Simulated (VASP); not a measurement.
# Ti (Fd-3m) in VASP: a series of runs

Ti is run at these levels: PBEsol; tasks: relaxation of cell and atoms, single point.

Everything below comes from runs of VASP 6.6.1. Logs are shortened: lines on timing, memory, paths and dates and some standing lists are left out, and cuts for length are marked.

**1. The cell of the first run**

It takes space group Fd-3m (No. 227, cubic). The conventional cell has a = 5.680 Å, b = 5.680 Å, c = 5.680 Å, α = 90.00°, β = 90.00°, γ = 90.00°. Ti (site symmetry -43m) has 4 Ti at 2.46 Å within 3.2 Å.

This isn't the form of Ti at room conditions, which is hcp.

**2. Relaxation of cell and atoms, PBEsol, target pressure 5 GPa, at which the enthalpy is minimised**

Contents of INCAR:

```
SYSTEM = Ti
  PREC = Accurate
  ENCUT = 500
  EDIFF = 1E-7
  ISMEAR = 1
  SIGMA = 0.1
  LREAL = .False.
  LASPH = .True.
  NELM = 120
  ALGO = Normal
  ISIF = 3
  LWAVE = .False.
  LCHARG = .False.
  GGA = PS
  IBRION = 2
  NSW = 80
  EDIFFG = -0.01
  PSTRESS = 50.0
  GGA_COMPAT = .False.
  NELMIN = 4
```

Contents of KPOINTS:

```
regular mesh
0
Gamma
  5 5 5
  0 0 0
```

Contents of POSCAR:

```
Ti
1.0
    0.0000000000      2.8400000000      2.8400000000
    2.8400000000      0.0000000000      2.8400000000
    2.8400000000      2.8400000000      0.0000000000
Ti
2
Direct
    0.0000000000      0.0000000000      0.0000000000
    0.2500000000      0.2500000000      0.2500000000
```

Potentials or basis: VASP PAW PBE potentials, release 64 (Ti_sv).

Started as:

```console
$ cat potpaw_PBE.64/Ti_sv/POTCAR > POTCAR
$ mpirun -np 1 vasp_std > vasp.out
```

OUTCAR:

```text
SYSTEM = Ti
   PREC = Accurate
   ENCUT = 500
   EDIFF = 1E-7
   ISMEAR = 1
   LREAL = .False.
   LASPH = .True.
   NELM = 120
   ISIF = 3
   GGA = PS
   IBRION = 2
   NSW = 80
   EDIFFG = -0.01
   PSTRESS = 50.0
   NELMIN = 4

 ion  position               nearest neighbor table
   1  0.000  0.000  0.000-   2 2.46   2 2.46   2 2.46   2 2.46
   2  0.250  0.250  0.250-   1 2.46   1 2.46   1 2.46   1 2.46

  LATTYP: Found a face centered cubic cell.
 ALAT       =     5.6800000000

  Lattice vectors:

 A1 = (   0.0000000000,   2.8400000000,   2.8400000000)
 A2 = (   2.8400000000,   0.0000000000,   2.8400000000)
 A3 = (   2.8400000000,   2.8400000000,   0.0000000000)

Analysis of symmetry for initial positions (statically):
=====================================================================
 Subroutine PRICEL returns:
 Original cell was already a primitive cell.

 Routine SETGRP: Setting up the symmetry group for a
 face centered cubic supercell.

 Subroutine GETGRP returns: Found 48 space group operations
 (whereof 24 operations were pure point group operations)
 out of a pool of 48 trial point group operations.

The static configuration has the point symmetry T_d .
 The point group associated with its full space group is O_h .

Analysis of symmetry for dynamics (positions and initial velocities):
=====================================================================
 Subroutine PRICEL returns:
 Original cell was already a primitive cell.

 Routine SETGRP: Setting up the symmetry group for a
 face centered cubic supercell.

 Subroutine GETGRP returns: Found 48 space group operations
 (whereof 24 operations were pure point group operations)
 out of a pool of 48 trial point group operations.

The dynamic configuration has the point symmetry T_d .
 The point group associated with its full space group is O_h .

 Subroutine INISYM returns: Found 48 space group operations
 (whereof 24 operations are pure point group operations),
 and found     1 'primitive' translations

----------------------------------------------------------------------------------------

                                     Primitive cell

  volume of cell :      45.8126

  direct lattice vectors                    reciprocal lattice vectors
     0.000000000  2.840000000  2.840000000    -0.176056338  0.176056338  0.176056338
[... 57 lines left out ...]
   dimension x,y,z NGXF=    60 NGYF=   60 NGZF=   60
   ions per type =               2
   NGX,Y,Z   is equivalent  to a cutoff of  12.42, 12.42, 12.42 a.u.
   NGXF,Y,Z  is equivalent  to a cutoff of  24.84, 24.84, 24.84 a.u.
 SYSTEM =  Ti
   PREC   = accura    normal or accurate (medium, high low for compatibility)
   ISTART =      0    job   : 0-new  1-cont  2-samecut
   ICHARG =      2    charge: 1-file 2-atom 10-const
   ISPIN  =      1    spin polarized calculation?
   LNONCOLLINEAR =      F non collinear calculations
   LSORBIT =      F    spin-orbit coupling
   LASPH  =      T    aspherical Exc in radial PAW
   ENCUT  =  500.0 eV  36.75 Ry    6.06 a.u.   7.32  7.32  7.32*2*pi/ulx,y,z
   NELM   =    120;   NELMIN=  4; NELMDL= -5     # of ELM steps
   EDIFF  = 0.1E-06   stopping-criterion for ELM
   LREAL  =      F    real-space projection
   EDIFFG = -.1E-01   stopping-criterion for IOM
   NSW    =     80    number of steps for IOM
   IBRION =      2    ionic relax: 0-MD 1-quasi-New 2-CG
   NFREE  =      1    steps in history (QN), initial steepest desc. (CG)
   ISIF   =      3    stress and relaxation
   ISYM   =      2    0-nonsym 1-usesym 2-fastsym
   POTIM  = 0.5000    time-step for ionic-motion
   TEBEG  =    0.0;   TEEND  =   0.0 temperature during run
   PSTRESS=   50.0 pullay stress
   NELECT =      24.0000    total number of electrons
   NUPDOWN=      -1.0000    fix difference up-down
   EMIN   =  10.00;   EMAX   =-10.00  energy-range for DOS
   EFERMI =   0.00;   METHOD = LEGACY
   ISMEAR =     1;   SIGMA  =   0.10  broadening in eV -4-tet -1-fermi 0-gaus
   EFERMI_NEDOS =   21; number of points for ismear=-14 and -15
   IALGO  =     38    algorithm
   IMIX   =      4    mixing-type and parameters
     AMIX     =   0.40;   BMIX     =  1.00
     AMIX_MAG =   1.60;   BMIX_MAG =  1.00
  volume/ion in A,a.u.               =      22.91       154.58
  Fermi-wavevector in a.u.,A,eV,Ry     =   1.319725  2.493919 23.696929  1.741675
  Thomas-Fermi vector in A             =   2.449603
   LORBIT       =      0    0 simple, 1 ext, 2 COOP (PROOUT), +10 PAW based schemes
   GGA     = PS    functional components
   LHFCALC =     F    Hartree Fock is set to
   AEXX    =    0.0000 exact exchange contribution
   IVDW    =     0    specifies the selected vdW correction
   LEPSILON=     F    determine dielectric tensor
   LRPA    =     F    only Hartree local field effects (RPA)
 conjugate gradient relaxation of ions
 non-spin polarized calculation
 Methfessel and Paxton  Order N= 1 SIGMA  =   0.10
  energy-cutoff  :      500.00
  volume of cell :       45.81
 maximum number of plane-waves:      1211
 NGX is ok and might be reduce to    30

--------------------------------------- Ionic step        1  -------------------------------------------

 number of electron      24.0000002 magnetization

 Free energy of the ion-electron system (eV)
  ---------------------------------------------------
  ext. energy  EPLUGINS =         0.00000000
  ---------------------------------------------------
  free energy    TOTEN  =       -11.85735928 eV

  energy without entropy =      -11.84371319  energy(sigma->0) =      -11.85281058

------------------------ aborting loop because EDIFF is reached ----------------------------------------

  FORCE on cell =-STRESS in cart. coord.  units (eV):
  Direction    XX          YY          ZZ          XY          YZ          ZX
  --------------------------------------------------------------------------------------
  -------------------------------------------------------------------------------------
  Total       -0.7506113     -0.7506113     -0.7506113      0.0000000     -0.0000000      0.0000000
  in kB      -26.2506867    -26.2506867    -26.2506867      0.0000000     -0.0000000      0.0000000
  external PRESSURE =     -76.2506867 kB  Pullay stress =      50.0000000 kB
[... 215 lines left out ...]
--------------------------------------- Ionic step        7  -------------------------------------------

 number of electron      23.9999993 magnetization

 Free energy of the ion-electron system (eV)
  ---------------------------------------------------
  ext. energy  EPLUGINS =         0.00000000
  ---------------------------------------------------
  free energy    TOTEN  =       -11.78206956 eV

  energy without entropy =      -11.77921580  energy(sigma->0) =      -11.78111831

 E-fermi :   7.7189     XC(G=0): -11.2545

 val. band max:        7.6881354058   @ k =   0.4000   0.0000   0.0000
 cond. band min:       7.7215037515   @ k =   0.2000   0.2000   0.0000
 fundamental gap:      0.0333683457
 Fermi energy:         7.7188883195

 k-point     1 :       0.0000    0.0000    0.0000
  band No.  band energies     occupation
      1     -48.7317      2.00000
      2     -47.5628      2.00000
      3     -25.3554      2.00000
      4     -25.3554      2.00000
      5     -25.3554      2.00000
      6     -23.9907      2.00000
[... 212 lines left out ...]
  energy  without entropy=      -11.7792158007  energy(sigma->0) =      -11.78111831

  enthalpy is  TOTEN    =       -10.6826713802 eV   P V=        1.0993981801

 reached required accuracy - stopping structural energy minimisation
```

OSZICAR:

```text
N       E                     dE             d eps       ncg     rms          rms(c)
DAV:   1     0.258336700449E+03    0.25834E+03   -0.12850E+04   320   0.173E+03
DAV:   2     0.120777286387E+02   -0.24626E+03   -0.24462E+03   344   0.482E+02
DAV:   3    -0.115879336009E+02   -0.23666E+02   -0.23164E+02   624   0.132E+02
[... 91 lines left out ...]
DAV:   5    -0.117820344826E+02   -0.38488E-03   -0.99920E-04   432   0.140E-01    0.368E-02
DAV:   6    -0.117820619359E+02   -0.27453E-04   -0.61060E-05   424   0.682E-02    0.122E-02
DAV:   7    -0.117820693606E+02   -0.74247E-05   -0.19475E-05   432   0.333E-02    0.335E-03
DAV:   8    -0.117820696053E+02   -0.24466E-06   -0.14964E-06   496   0.988E-03    0.116E-03
DAV:   9    -0.117820695603E+02    0.45001E-07   -0.85073E-08   200   0.236E-03
   7 F= -.10682671E+02 E0= -.10681720E+02  d E =-.255011E+00
```

CONTCAR:

```text
Ti
   1.00000000000000
     0.0000000000000000    2.6018876039969818    2.6018876039969818
     2.6018876039969818    0.0000000000000000    2.6018876039969818
     2.6018876039969818    2.6018876039969818   -0.0000000000000000
  Ti
     2
Direct
     0.0000000000000000    0.0000000000000000    0.0000000000000000
     0.2500000000000000    0.2500000000000000    0.2500000000000000

  0.00000000E+00  0.00000000E+00  0.00000000E+00
  0.00000000E+00  0.00000000E+00  0.00000000E+00
```

It took 72 s on 1 thread of Intel Xeon 8481C, shared host; peak memory 0.17 GiB.

What came out:

| Quantity | Value |
| --- | --- |
| Free energy | -11.7821 eV |
| Relaxed volume | 17.61 Å³/atom |
| Relaxed cell | a = 3.680 Å, b = 3.680 Å, c = 3.680 Å, α = 60.00°, β = 60.00°, γ = 60.00° |
| Space group after relaxing (to 0.1 Å) | Fd-3m (No. 227) |
| Energy change on relaxing (the run minimises the enthalpy) | +37.6 meV/atom |
| Ionic steps | 7 |
| Pressure after relaxing | 5.0 GPa |
| Band gap on the k mesh | zero (bands 12 and 13 overlap by 0.52 eV) |

Step by step:
| step | energy change (eV) | largest force (eV/Å) | pressure (GPa) | volume (Å³) |
| --- | --- | --- | --- | --- |
| 1 | 0.0000 | 0.0000 | -2.63 | 45.81 |
| 2 | -0.0005 | 0.0000 | 3.90 | 38.96 |
| 3 | 0.0142 | 0.0000 | 3.65 | 38.35 |
| 4 | 0.0371 | 0.0000 | 2.52 | 37.14 |
| 5 | 0.0900 | 0.0000 | 6.12 | 34.80 |
| 6 | 0.0678 | 0.0000 | 4.34 | 35.49 |
| 7 | 0.0753 | 0.0000 | 4.98 | 35.23 |

Final structure:
```
Ti
1.0
     0.00000    2.60189    2.60189
     2.60189    0.00000    2.60189
     2.60189    2.60189    0.00000
Ti
2
Direct
  0.00000 0.00000 0.00000
  0.25000 0.25000 0.25000
```

Caveat: the k points lie up to 0.42 Å⁻¹ apart in the final cell, too coarse for converged energies and pressures of a metal; the cell is relaxed towards a set pressure, so the run minimises the enthalpy, not the energy; the volume moved by over 15 % at a fixed basis, so the end points are rough; the PAW data sets were made with another functional, which shifts forces and pressure a little.

**3. Single point, PBEsol**

This run uses another cell than the first one, of 16.63 Å³/atom.

Contents of INCAR:

```
PREC = Accurate ; ENCUT = 500
EDIFF = 1E-6 ; ISMEAR = 1
SIGMA = 0.1 ; LREAL = False
LASPH = True ; NELM = 120
ALGO = Normal ; ISIF = 2
LWAVE = False ; LCHARG = False
GGA = PS ; NBANDS = 19
GGA_COMPAT = False
```

Contents of KPOINTS:

```
Automatic mesh
0
Gamma
  5 5 5
```

Contents of POSCAR:

```
Ti
1.0
    0.0000000000      2.5524182586      2.5524182586
    2.5524182586      0.0000000000      2.5524182586
    2.5524182586      2.5524182586      0.0000000000
Ti
2
Direct
    0.0000000000      0.0000000000      0.0000000000
    0.2500000000      0.2500000000      0.2500000000
```

Potentials or basis: VASP PAW PBE potentials, release 64 (Ti_sv).

Started as:

```console
$ cat potpaw_PBE.64/Ti_sv/POTCAR > POTCAR
$ mpirun -np 1 vasp_std > vasp.out
```

It took 9.4 s on 1 thread of Intel Xeon 8481C, shared host; peak memory 0.15 GiB.

It converged, with:

```yaml
Free_energy: -11.6816 eV
Pressure: 10.8 GPa
Band_gap_on_the_k_mesh: zero (bands 12 and 13 overlap by 0.59 eV)
```

Levels at points of the mesh, in eV from the Fermi level:
```csv
k point,band 8,band 9,band 10,band 11,band 12,band 13,band 14,band 15,band 16,band 17
"(0.00, 0.00, 0.00)",-31.58,-5.34,-1.20,-1.20,-0.09,-0.09,-0.09,2.40,2.40,2.40
```

Caveat: the k points lie up to 0.43 Å⁻¹ apart, too coarse for converged energies and pressures of a metal; the PAW data sets were made with another functional, which shifts forces and pressure a little.

(Part 1 of 2 ends here.)

The gap in the log of VASP goes by the Fermi energy; the results here count the filled bands.